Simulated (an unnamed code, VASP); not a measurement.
**MgO: VASP beside the unnamed code**

```
Mg O
1.0
     0.00000    2.10537    2.10537
     2.10537    0.00000    2.10537
     2.10537    2.10537    0.00000
Mg O
1 1
Direct
  0.00000 0.00000 0.00000
  0.50000 0.50000 0.50000
```

Alike in both runs: task single point; functional PBE; k mesh 8 × 8 × 8; no spin polarisation.

|  | VASP | unnamed code |
| --- | --- | --- |
| version | VASP 6.6.1 | unnamed code |
| potentials or method | VASP PAW PBE potentials, release 64 (Mg_sv, O) | plane waves, PAW |
| plane-wave cutoff (eV) | 840 | 420 |
| occupations | gaussian, width 0.01 eV | fixed |
| valence electrons in the cell | 16 | 16 |

```tsv
	VASP	unnamed code	unnamed code less VASP
gap on the k mesh at the Fermi level (eV)	4.75	4.75	+0.003
pressure (GPa)	4.9	4.8	-0.10
```

How long it took:

|  | VASP | unnamed code |
| --- | --- | --- |
| wall time | not given | 0.44 s |
| run on | 1 core | 2 threads |
| processor | AMD EPYC 7R13 (Zen 3) | Arm Neoverse V1 |
| launch command | `mpirun -np 1 vasp_std > vasp.out` | `dft run input.yaml --threads 2 --pin off --max-ram 3686MiB --backend cpu --events-out ev --progress --plain --runs-dir out` |

Each time is that of a single run on a host shared with other jobs, which can slow it. A run may also have computed things that aren't shown. The unnamed code was a development build.
